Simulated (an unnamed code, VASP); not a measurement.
**LuTlN: VASP beside the unnamed code**

INCAR

```
SYSTEM = LuTlN
PREC = Accurate
ENCUT = 520
EDIFF = 1E-7
ISMEAR = -1
SIGMA = 0.0237
LREAL = .False.
LASPH = .True.
NELM = 60
ALGO = Normal
ISIF = 2
LWAVE = .False.
LCHARG = .False.
GGA = PE
NBANDS = 52
```

File KPOINTS:

```
regular mesh
0
Gamma
  9 10 4
  0 0 0
```

POSCAR

```
LuTlN
1.0
    3.8420500000      0.0000000000      0.0000000000
    0.0000000000      3.4267460000      0.0000000000
    0.0000000000      0.0000000000      8.7301600000
N Lu Tl
2 2 2
Direct
    0.0000000000      0.0000000000      0.9700000000
    0.5000000000      0.5000000000      0.0300000000
    0.0000000000      0.5000000000      0.0800000000
    0.5000000000      0.0000000000      0.9200000000
    0.0000000000      0.0000000000      0.3150000000
    0.5000000000      0.5000000000      0.6850000000
```

Input for the unnamed code:

```yaml
crystal:
  lattice:
    - [3.84205, 0.0, 0.0]
    - [0.0, 3.426746, 0.0]
    - [0.0, 0.0, 8.73016]
  atoms:
    - { symbol: "N", position: [0.0, 0.0, 0.97] }
    - { symbol: "N", position: [0.5, 0.5, 0.03] }
    - { symbol: Lu, position: [0.0, 0.5, 0.08] }
    - { symbol: Lu, position: [0.5, 0.0, 0.92] }
    - { symbol: Tl, position: [0.0, 0.0, 0.315] }
    - { symbol: Tl, position: [0.5, 0.5, 0.685] }
  symmetry: { tolerance: 0.0003 }
kpoints:
  mp_grid: { grid: [9, 10, 4], shift: [0, 0, 0] }
  band_path:
    path:
      - [0.0, 0.0, 0.0]
      - [0.0, 0.5, 0.0]
      - [-0.5, 0.5, 0.0]
      - [-0.5, 0.0, 0.0]
      - [0.0, 0.0, 0.0]
      - [0.0, 0.0, 0.5]
      - [0.0, 0.5, 0.5]
      - [-0.5, 0.5, 0.5]
      - [-0.5, 0.0, 0.5]
      - [0.0, 0.0, 0.5]
      - [0.0, 0.5, 0.0]
    npoints: 6
magnetization:
  spin_polarized: false
scf:
  occupations: { method: fermi_dirac, width: 0.0237 }
  lower_state_search: "off"
  max_iter: 200
hamiltonian:
  pseudopotentials: { kind: paw }
  xc: pbe
basis:
  ecutwfc: 420
  fft_grid_basis: typed
output:
  forces: true
  stress: true
  eigenvalues: true
  bader: true
  populations: true
  elf: true
  write_potential: true
  volumetric_format: npy
  dos:
    e_range: [-12, 8]
    de: 0.05
    projected: { site_lists: { Lu: [Lu], "N": ["N"], Tl: [Tl] } }
checkpoint:
  read: saved_state
```

Alike in both runs: task single point; functional PBE; k mesh 9 × 10 × 4; occupations fermi-dirac, width 0.0237 eV; no spin polarisation.

|  | VASP | unnamed code |
| --- | --- | --- |
| version | VASP 6.6.1 | unnamed code |
| potentials or method | VASP PAW PBE potentials, release 64 (N, Lu, Tl_d) | PAW plane waves |
| plane-wave cutoff (eV) | 520 | 420 |
| valence electrons in the cell | 86 | 86 |

VASP gave:

* rms of the force components (eV/Å): 1.983

Q: Which values does the unnamed code return?

A: rms of the force components (eV/Å): 1.923.

Atom by atom the forces differ by 0.079 eV/Å (rms over components). The functional is the same, so the differences come from potentials, cutoffs and numerics.

Spin-orbit coupling is off throughout.
